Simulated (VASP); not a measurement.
Here is a VASP 6.6.1 calculation.

Contents of INCAR:

```
SYSTEM = Hf16HO32
PREC = Accurate
ENCUT = 520
EDIFF = 1E-6
ISMEAR = -1
SIGMA = 0.05
LREAL = Auto
LASPH = .True.
NELM = 120
ALGO = Normal
ISIF = 2
LWAVE = .False.
LCHARG = .False.
GGA = PS
NELECT = 354.0
ISYM = 0
NBANDS = 206
GGA_COMPAT = .False.
```

The input KPOINTS:

```
Automatic mesh
0
Gamma
  1 1 1
  0.25 0.25 0.25
```

File POSCAR:

```
Hf16HO32
1.0
   10.1920330000      0.0000000000     -0.0281220000
    0.0000000000     10.3530530000      0.0000000000
   -0.8653250000      0.0000000000      5.1991380000
Hf O H
16 32 1
Direct
    0.1370580000      0.0251420000      0.2065910000
    0.1377460000      0.5223620000      0.2075780000
    0.6361570000      0.0374720000      0.2044070000
    0.6400030000      0.5244430000      0.2063990000
    0.3626540000      0.2721430000      0.3009920000
    0.3629070000      0.7746150000      0.2891760000
    0.8522280000      0.2717120000      0.2816950000
    0.8605090000      0.7760440000      0.2857050000
    0.3610600000      0.4808420000      0.7960910000
    0.3607390000      0.9793440000      0.7920900000
    0.8640110000      0.4815620000      0.7832890000
    0.8611860000      0.9796330000      0.7826060000
    0.1361820000      0.2306670000      0.7065140000
    0.1396610000      0.7304730000      0.7042890000
    0.6386030000      0.2297480000      0.7331040000
    0.6394330000      0.7323490000      0.7070480000
    0.0330180000      0.1699260000      0.3378570000
    0.0350810000      0.6687350000      0.3390260000
    0.5190680000      0.1537280000      0.3848450000
    0.5361810000      0.6700520000      0.3410930000
    0.4665110000      0.4179780000      0.1635720000
    0.4649480000      0.9194690000      0.1570100000
    0.9658300000      0.4185460000      0.1539190000
    0.9682610000      0.9159420000      0.1497010000
    0.4650380000      0.3348740000      0.6696150000
    0.4633900000      0.8319030000      0.6577910000
    0.9631950000      0.3342720000      0.6495190000
    0.9669280000      0.8328820000      0.6511110000
    0.0391680000      0.0804560000      0.8344310000
    0.0382210000      0.5844330000      0.8402180000
    0.5362360000      0.0754780000      0.8407690000
    0.5349590000      0.5854960000      0.8426930000
    0.2243000000      0.3808640000      0.4815750000
    0.2241280000      0.8810140000      0.4758000000
    0.7209290000      0.3825820000      0.4776030000
    0.7243480000      0.8837060000      0.4739730000
    0.2772290000      0.1314750000      0.0241560000
    0.2778670000      0.6306280000      0.0216610000
    0.7976560000      0.1233890000      0.0071990000
    0.7772430000      0.6338740000      0.0159730000
    0.2721320000      0.1229230000      0.5255840000
    0.2768740000      0.6220500000      0.5203750000
    0.7751420000      0.1267950000      0.5174330000
    0.7772330000      0.6249760000      0.5164540000
    0.2233420000      0.3729060000      0.9799890000
    0.2238770000      0.8717960000      0.9769020000
    0.7301690000      0.3843640000      0.9701900000
    0.7243760000      0.8741820000      0.9748030000
    0.6369030000      0.2258550000      0.1213480000
```

Potentials or basis: VASP PAW PBE potentials, release 64 (Hf_pv, O, H).

Command:

```sh
$ cat potpaw_PBE.64/Hf_pv/POTCAR potpaw_PBE.64/O/POTCAR potpaw_PBE.64/H/POTCAR > POTCAR
$ mpirun -np 1 vasp_std > vasp.out
```

Problem. Estimate the largest force.

Solution. 0.102 eV/Å.

Forces in eV/Å, atoms in the order of the input:
```
Hf  -0.033  0.004 -0.047
Hf  -0.027 -0.006 -0.048
Hf  -0.042  0.020 -0.036
Hf  -0.028 -0.007 -0.044
Hf   0.032 -0.012  0.084
Hf   0.044  0.021  0.078
Hf   0.015  0.001  0.058
Hf   0.056  0.015  0.065
Hf   0.033 -0.008  0.048
Hf   0.046 -0.011  0.053
Hf   0.019 -0.028  0.055
Hf   0.025  0.026  0.076
Hf  -0.036 -0.028 -0.092
Hf  -0.041 -0.029 -0.081
Hf  -0.054 -0.037 -0.037
Hf  -0.040 -0.021 -0.068
O    0.015 -0.007  0.040
O    0.007  0.000  0.044
O    0.036  0.043  0.000
O    0.004  0.001  0.046
O   -0.005  0.001 -0.048
O   -0.028 -0.007 -0.056
O   -0.011  0.009 -0.043
O   -0.022 -0.002 -0.031
O   -0.010  0.007 -0.039
O   -0.004  0.002 -0.049
O    0.001  0.002 -0.030
O   -0.015  0.004 -0.054
O    0.001  0.017  0.041
O    0.003  0.009  0.045
O   -0.001  0.019  0.066
O    0.011  0.012  0.045
O    0.037  0.004  0.005
O    0.046 -0.003  0.013
O    0.053  0.033 -0.011
O    0.057 -0.002  0.029
O   -0.049 -0.011  0.017
O   -0.037 -0.009  0.008
O   -0.040 -0.015 -0.016
O   -0.052  0.011  0.017
O   -0.046  0.001 -0.007
O   -0.045  0.005  0.001
O   -0.034 -0.009 -0.032
O   -0.050 -0.006 -0.007
O    0.038  0.024 -0.009
O    0.055  0.003 -0.018
O    0.040  0.006 -0.007
O    0.061 -0.019 -0.024
H    0.017 -0.019 -0.001
```

Caveat: the k points lie up to 0.60 Å⁻¹ apart; the cell carries a net charge on a neutralising background, which shifts energy and pressure; the PAW data sets were made with another functional, which shifts forces and pressure a little.

Timing: the PBEsol single point behind this (49 atoms in its input) needed 11 min (wall time) on one MPI rank of virtual AMD Turin. The host was shared with other jobs, which can slow a run.
